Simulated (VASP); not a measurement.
# Ga15As17 (a cell with a defect) in VASP: single point with LDA

Aim: the single point of Ga15As17 (a cell with a defect) with LDA.

Program: VASP 6.6.1. These are calculated values, not measurements. Logs are shortened: lines on timing, memory, paths and dates and some standing lists are left out, and cuts for length are marked.

**1. The cell of the first run**

The cell holds a defect, 32 atoms: a = 9.812 Å, b = 9.812 Å, c = 9.812 Å, α = 109.47°, β = 109.47°, γ = 109.47°.

**2. Single point, LDA**

INCAR reads:

```
SYSTEM = Ga15As17
ALGO = Normal
EDIFF = 1E-6
ENCUT = 400
GGA = CA
GGA_COMPAT = .False.
ISIF = 2
ISMEAR = -1
LASPH = .True.
LCHARG = .True.
LELF = .True.
LREAL = Auto
LVHAR = .True.
LWAVE = .False.
NBANDS = 162
NELM = 120
PREC = Accurate
SIGMA = 0.01
```

KPOINTS reads:

```
Automatic mesh
0
Gamma
  1 1 1
  0.25 0.25 0.25
```

POSCAR reads:

```
Ga15As17
1.0
   -5.6649742041      5.6649742041     -5.6649742041
    5.6649742041      5.6649742041      5.6649742041
    5.6649742041     -5.6649742041     -5.6649742041
Ga As
15 17
Direct
   -0.0018583245     -0.0019073280     -0.0045862566
   -0.0027601948      0.2497839375      0.7512539566
   -0.0032727040      0.5010035196      0.5001030282
   -0.0015860558      0.7448563812      0.2484020006
    0.2499680973     -0.0033348064      0.7512761892
    0.2498358172      0.5009924527      0.2469373308
    0.2502021945      0.7499224347      0.0001205083
    0.5013305431     -0.0036316595      0.5001108762
    0.5012859185      0.2495758510      0.2469005888
    0.5024683234      0.5023841001      0.0040432688
    0.5025347567      0.7535697678      0.7527880014
    0.7458992532     -0.0014434369      0.2486520804
    0.7501530199      0.2496444184     -0.0001864540
    0.7538385923      0.5023968040      0.7527361365
    0.7501213158      0.7496578041      0.4997014066
    0.2497153364      0.2489316757      0.4991187111
   -0.0004918303     -0.0007446961      0.7465545967
   -0.0111559552      0.2499947088      0.4999822379
   -0.0006217806      0.4959086938      0.2495709429
    0.0031719040      0.7524451986      0.0027773883
    0.2498345235     -0.0125595253      0.4998544859
    0.2497258153      0.2495404225      0.2376639062
    0.2498106923      0.5002874288     -0.0029209489
    0.2498285907      0.7466697865      0.7504285450
    0.4968833297     -0.0006044541      0.2498456468
    0.5004862836      0.2496442040     -0.0030314418
    0.5108248789      0.5106923338      0.7611290486
    0.5005448629      0.7463577999      0.4999737499
    0.7525366226      0.0028695020      0.0026097738
    0.7471258721      0.2496141545      0.7501849878
    0.7467220975      0.5000699375      0.4998160269
    0.7527192224      0.7524567208      0.2529002932
```

Potentials or basis: VASP PAW LDA potentials, release 64 (Ga_d, As).

Started as:

```
$ cat potpaw_LDA.64/Ga_d/POTCAR potpaw_LDA.64/As/POTCAR > POTCAR
$ mpirun -np 1 vasp_std > vasp.out
```

OUTCAR:

```text
SYSTEM = Ga15As17
   EDIFF = 1E-6
   ENCUT = 400
   GGA = CA
   ISIF = 2
   ISMEAR = -1
   LASPH = .True.
   LREAL = Auto
   NELM = 120
   PREC = Accurate

 ion  position               nearest neighbor table
   1  0.998  0.998  0.995-  22 2.44  29 2.45  17 2.45  20 2.45
   2  0.997  0.250  0.751-  18 2.44  23 2.45  30 2.45  17 2.45
   3  0.997  0.501  0.500-  18 2.44  31 2.45  24 2.45  19 2.45
   4  0.998  0.745  0.248-  21 2.44  19 2.45  32 2.45  20 2.45
   5  0.250  0.997  0.751-  21 2.44  24 2.45  26 2.45  17 2.45
   6  0.250  0.501  0.247-  22 2.44  23 2.45  19 2.45  28 2.45
[... 24 lines left out ...]
  31  0.747  0.500  0.500-  15 2.44   3 2.45   9 2.45  14 2.45
  32  0.753  0.752  0.253-  15 2.44  10 2.45   4 2.45  12 2.45

  LATTYP: Found a body centered cubic cell.
 ALAT       =    11.3299484082

  Lattice vectors:

 A1 = (  -5.6649742041,   5.6649742041,  -5.6649742041)
 A2 = (   5.6649742041,   5.6649742041,   5.6649742041)
 A3 = (   5.6649742041,  -5.6649742041,  -5.6649742041)

Analysis of symmetry for initial positions (statically):
=====================================================================
 Subroutine PRICEL returns:
 Original cell was already a primitive cell.

 Routine SETGRP: Setting up the symmetry group for a
 body centered cubic supercell.

 Subroutine GETGRP returns: Found  1 space group operations
 (whereof  1 operations were pure point group operations)
 out of a pool of 48 trial point group operations.

The static configuration has the point symmetry C_1 .

Analysis of symmetry for dynamics (positions and initial velocities):
=====================================================================
 Subroutine PRICEL returns:
 Original cell was already a primitive cell.

 Routine SETGRP: Setting up the symmetry group for a
 body centered cubic supercell.

 Subroutine GETGRP returns: Found  1 space group operations
 (whereof  1 operations were pure point group operations)
 out of a pool of 48 trial point group operations.

The dynamic configuration has the point symmetry C_1 .

 Subroutine INISYM returns: Found  1 space group operations
 (whereof  1 operations are pure point group operations),
 and found     1 'primitive' translations

----------------------------------------------------------------------------------------

                                     Primitive cell

  volume of cell :     727.1999

  direct lattice vectors                    reciprocal lattice vectors
    -5.664974204  5.664974204 -5.664974204     0.000000000  0.088261655 -0.088261655
     5.664974204  5.664974204  5.664974204     0.088261655  0.088261655  0.000000000
     5.664974204 -5.664974204 -5.664974204     0.088261655  0.000000000 -0.088261655

  length of vectors
     9.812023145  9.812023145  9.812023145     0.124820830  0.124820830  0.124820830

  position of ions in fractional coordinates (direct lattice)
     0.998141676  0.998092672  0.995413743
     0.997239805  0.249783937  0.751253957
     0.996727296  0.501003520  0.500103028
     0.998413944  0.744856381  0.248402001
     0.249968097  0.996665194  0.751276189
     0.249835817  0.500992453  0.246937331
[... 24 lines left out ...]
     0.746722097  0.500069938  0.499816027
     0.752719222  0.752456721  0.252900293

  ion indices of the primitive-cell ions
   primitive index   ion index
                 1           1
                 2           2
                 3           3
                 4           4
                 5           5
                 6           6
[... 24 lines left out ...]
                31          31
                32          32

----------------------------------------------------------------------------------------

 KPOINTS: Automatic mesh

Automatic generation of k-mesh.
 Grid dimensions read from file:
 generate k-points for:    1    1    1

 Generating k-lattice:

  Cartesian coordinates                     Fractional coordinates (reciprocal lattice)
     0.000000000  0.088261655 -0.088261655     1.000000000  0.000000000  0.000000000
     0.088261655  0.088261655  0.000000000     0.000000000  1.000000000  0.000000000
     0.088261655  0.000000000 -0.088261655     0.000000000  0.000000000  1.000000000

  Length of vectors
     0.124820830  0.124820830  0.124820830

  Shift w.r.t. Gamma in fractional coordinates (k-lattice)
     0.250000000  0.250000000  0.250000000

 Subroutine IBZKPT returns following result:
 ===========================================

 Found      1 irreducible k-points:

 Following reciprocal coordinates:
            Coordinates               Weight
  0.250000  0.250000  0.250000      2.000000
   k-points           NKPTS =      1   k-points in BZ     NKDIM =      1   number of bands    NBANDS=    162
   number of dos      NEDOS =    301   number of ions     NIONS =     32
   total plane-waves  NPLWV = 262144
   dimension x,y,z NGX =    64 NGY =   64 NGZ =   64
   dimension x,y,z NGXF=   128 NGYF=  128 NGZF=  128
   ions per type =              15  17
   NGX,Y,Z   is equivalent  to a cutoff of  10.84, 10.84, 10.84 a.u.
   NGXF,Y,Z  is equivalent  to a cutoff of  21.69, 21.69, 21.69 a.u.
 SYSTEM =  Ga15As17
   PREC   = accura    normal or accurate (medium, high low for compatibility)
   ISTART =      0    job   : 0-new  1-cont  2-samecut
   ICHARG =      2    charge: 1-file 2-atom 10-const
   ISPIN  =      1    spin polarized calculation?
   LNONCOLLINEAR =      F non collinear calculations
   LSORBIT =      F    spin-orbit coupling
   LASPH  =      T    aspherical Exc in radial PAW
   ENCUT  =  400.0 eV  29.40 Ry    5.42 a.u.  16.00 16.00 16.00*2*pi/ulx,y,z
   NELM   =    120;   NELMIN=  2; NELMDL= -5     # of ELM steps
   EDIFF  = 0.1E-05   stopping-criterion for ELM
   LREAL  =      T    real-space projection
   EDIFFG = 0.1E-04   stopping-criterion for IOM
   NSW    =      0    number of steps for IOM
   IBRION =     -1    ionic relax: 0-MD 1-quasi-New 2-CG
   NFREE  =      0    steps in history (QN), initial steepest desc. (CG)
   ISIF   =      2    stress and relaxation
   ISYM   =      2    0-nonsym 1-usesym 2-fastsym
   POTIM  = 0.5000    time-step for ionic-motion
   TEBEG  =    0.0;   TEEND  =   0.0 temperature during run
   PSTRESS=    0.0 pullay stress
   NELECT =     280.0000    total number of electrons
   NUPDOWN=      -1.0000    fix difference up-down
   EMIN   =  10.00;   EMAX   =-10.00  energy-range for DOS
   EFERMI =   0.00;   METHOD = LEGACY
   ISMEAR =    -1;   SIGMA  =   0.01  broadening in eV -4-tet -1-fermi 0-gaus
   EFERMI_NEDOS =   21; number of points for ismear=-14 and -15
   IALGO  =     38    algorithm
   IMIX   =      4    mixing-type and parameters
     AMIX     =   0.40;   BMIX     =  1.00
     AMIX_MAG =   1.60;   BMIX_MAG =  1.00
  volume/ion in A,a.u.               =      22.72       153.36
  Fermi-wavevector in a.u.,A,eV,Ry     =   1.190994  2.250652 19.299411  1.418467
  Thomas-Fermi vector in A             =   2.327066
   LORBIT       =      0    0 simple, 1 ext, 2 COOP (PROOUT), +10 PAW based schemes
   GGA     = CA    functional components
   LHFCALC =     F    Hartree Fock is set to
   AEXX    =    0.0000 exact exchange contribution
   IVDW    =     0    specifies the selected vdW correction
   LEPSILON=     F    determine dielectric tensor
   LRPA    =     F    only Hartree local field effects (RPA)
 non-spin polarized calculation
  energy-cutoff  :      400.00
  volume of cell :      727.20
 maximum number of plane-waves:     13172
 NGX is ok and might be reduce to    64
   NGX = 31   NGY = 31   NGZ = 31

 number of electron     280.0000000 magnetization

 Free energy of the ion-electron system (eV)
  ---------------------------------------------------
  ext. energy  EPLUGINS =         0.00000000
  ---------------------------------------------------
  free energy    TOTEN  =      -151.71846518 eV

  energy without entropy =     -151.71846518  energy(sigma->0) =     -151.71846518

 E-fermi :   4.1680     XC(G=0):  -9.8661

 val. band max:        3.9131779584   @ k =   0.2500   0.2500   0.2500
 cond. band min:       4.9674701872   @ k =   0.2500   0.2500   0.2500
 fundamental gap:      1.0542922288
 Fermi energy:         4.1680394765

 k-point     1 :       0.2500    0.2500    0.2500
  band No.  band energies     occupation
      1     -11.2285      2.00000
      2     -11.2140      2.00000
      3     -11.2137      2.00000
      4     -11.2135      2.00000
      5     -11.2127      2.00000
      6     -11.2126      2.00000
[... 144 lines left out ...]
    151       5.8519      0.00000
    152       5.8534      0.00000
 [bands above 152 left out]

------------------------ aborting loop because EDIFF is reached ----------------------------------------

  FORCE on cell =-STRESS in cart. coord.  units (eV):
  Direction    XX          YY          ZZ          XY          YZ          ZX
  --------------------------------------------------------------------------------------
  -------------------------------------------------------------------------------------
  Total       -3.8248675     -3.8504087     -3.8303456      0.0316104      0.0963079      0.0431745
  in kB       -8.4270035     -8.4832763     -8.4390729      0.0696446      0.2121870      0.0951228
  external PRESSURE =      -8.4497842 kB  Pullay stress =       0.0000000 kB

 VOLUME and BASIS-vectors are now :
 -----------------------------------------------------------------------------
  energy-cutoff  :      400.00
  volume of cell :      727.20
      direct lattice vectors                 reciprocal lattice vectors
    -5.664974204  5.664974204 -5.664974204     0.000000000  0.088261655 -0.088261655
     5.664974204  5.664974204  5.664974204     0.088261655  0.088261655  0.000000000
     5.664974204 -5.664974204 -5.664974204     0.088261655  0.000000000 -0.088261655

 POSITION                                       TOTAL-FORCE (eV/Angst)
 -----------------------------------------------------------------------------------
      5.63872      5.66962     -5.63927         0.001312      0.013545     -0.013493
      0.02152      2.80852     -8.49015        -0.009976      0.006376      0.014127
      0.02481      5.65154     -5.64133        -0.009409      0.001927     -0.007446
     -0.02921      8.46839     -2.84359         0.010706      0.012126     -0.006027
      8.48598      2.80619     -0.02594        -0.001644      0.005253      0.004538
      2.82169      2.85453      0.02390        -0.005809     -0.004538     -0.012070
[... 24 lines left out ...]
      1.43417      4.23160     -4.22872         0.008302      0.001918     -0.002316
      1.43119      7.09411     -1.43416         0.008389     -0.008487     -0.008195
 -----------------------------------------------------------------------------------
    total drift:                               -0.028546     -0.024561     -0.018922

  FREE ENERGIE OF THE ION-ELECTRON SYSTEM (eV)
  ---------------------------------------------------
  free  energy   TOTEN  =      -151.7184651809 eV

  energy  without entropy=     -151.7184651809  energy(sigma->0) =     -151.71846518
```

Wall time 3.5 min (1 thread of Intel Xeon 8481C, shared host); peak memory 0.44 GiB.

What came out:

```yaml
Free_energy: -151.7185 eV
Pressure: -0.8 GPa
Largest_force: 0.048 eV/Å
Band_gap_on_the_k_mesh: 1.05 eV
```

Forces in eV/Å, atoms in the order of the input:
```
Ga   0.001  0.014 -0.013
Ga  -0.010  0.006  0.014
Ga  -0.009  0.002 -0.007
Ga   0.011  0.012 -0.006
Ga  -0.002  0.005  0.005
Ga  -0.006 -0.005 -0.012
Ga   0.009 -0.005  0.007
Ga   0.005 -0.007  0.010
Ga   0.007 -0.008  0.016
Ga  -0.008  0.011  0.003
Ga  -0.011  0.000 -0.006
Ga   0.010  0.006 -0.011
Ga   0.002 -0.007  0.015
Ga   0.013  0.000  0.008
Ga   0.004  0.002  0.005
As   0.007  0.002 -0.005
As  -0.010 -0.004  0.005
As   0.016 -0.039  0.023
As   0.002  0.004  0.004
As  -0.009  0.004 -0.004
As  -0.029 -0.021 -0.020
As  -0.025  0.019  0.016
As   0.003  0.004 -0.001
As   0.006 -0.003  0.001
As  -0.009 -0.010  0.008
As  -0.010  0.004 -0.007
As   0.019  0.030 -0.031
As  -0.001  0.000  0.001
As   0.002  0.000  0.003
As   0.006 -0.010 -0.010
As   0.008  0.002 -0.002
As   0.008 -0.008 -0.008
```

Caveat: the k points lie up to 0.78 Å⁻¹ apart.
